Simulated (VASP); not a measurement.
# Ge: single point with LDA

Crystal: Ge.

```
Ge
1.0
     5.12410    2.95840    2.12193
    -5.12410    2.95840    2.12193
     0.00000   -5.91680    2.12193
Ge
8
Direct
  0.71604 0.71604 0.71604
  0.28396 0.28396 0.28396
  0.02894 0.72536 0.53229
  0.53229 0.02894 0.72536
  0.72536 0.53229 0.02894
  0.97106 0.27464 0.46771
  0.46771 0.97106 0.27464
  0.27464 0.46771 0.97106
```

```json
{
 "Program": "VASP 6.6.1",
 "Task": "single point",
 "Functional": "LDA",
 "Potentials or basis": "VASP PAW LDA potentials, release 64 (Ge_d)",
 "Cutoff": "520 eV",
 "k mesh": "9 × 9 × 9",
 "Occupations": "gaussian, width 0.15 eV",
 "Spin": "no spin polarisation",
 "Dipole correction": "no",
 "Further INCAR settings": "ALGO = Fast; EDIFF = 1e-06; NBANDS = 66"
}
```

```json
{
 "Pressure": "-9.1 GPa",
 "Largest force": "0.550 eV/Å",
 "Band gap on the k mesh": "zero (bands 56 and 57 overlap by 0.62 eV)"
}
```

Forces on the atoms (eV/Å):
```
Ge   0.000  0.000 -0.550
Ge   0.000  0.000  0.550
Ge   0.241 -0.014 -0.273
Ge  -0.109  0.216 -0.273
Ge  -0.132 -0.202 -0.273
Ge  -0.241  0.014  0.273
Ge   0.109 -0.216  0.273
Ge   0.132  0.202  0.273
```

Stress tensor (GPa, compression positive):
```
 -8.09   0.00   0.00
  0.00  -8.09   0.00
  0.00   0.00 -11.25
```

Levels at points of the mesh, in eV from the Fermi level:
```csv
k point,band 53,band 54,band 55,band 56,band 57,band 58,band 59,band 60
"(0.00, 0.00, 0.00)",-2.82,-0.93,-0.93,-0.36,1.24,1.56,1.56,3.61
```

It took 13 min on 4 MPI ranks on Oxide Virtual Turin-like Processor, on a shared host, peak memory 0.96 GiB a rank.

Caveat: the cell stands under tension; semilocal functionals underestimate gaps, and a narrow one can read as zero.
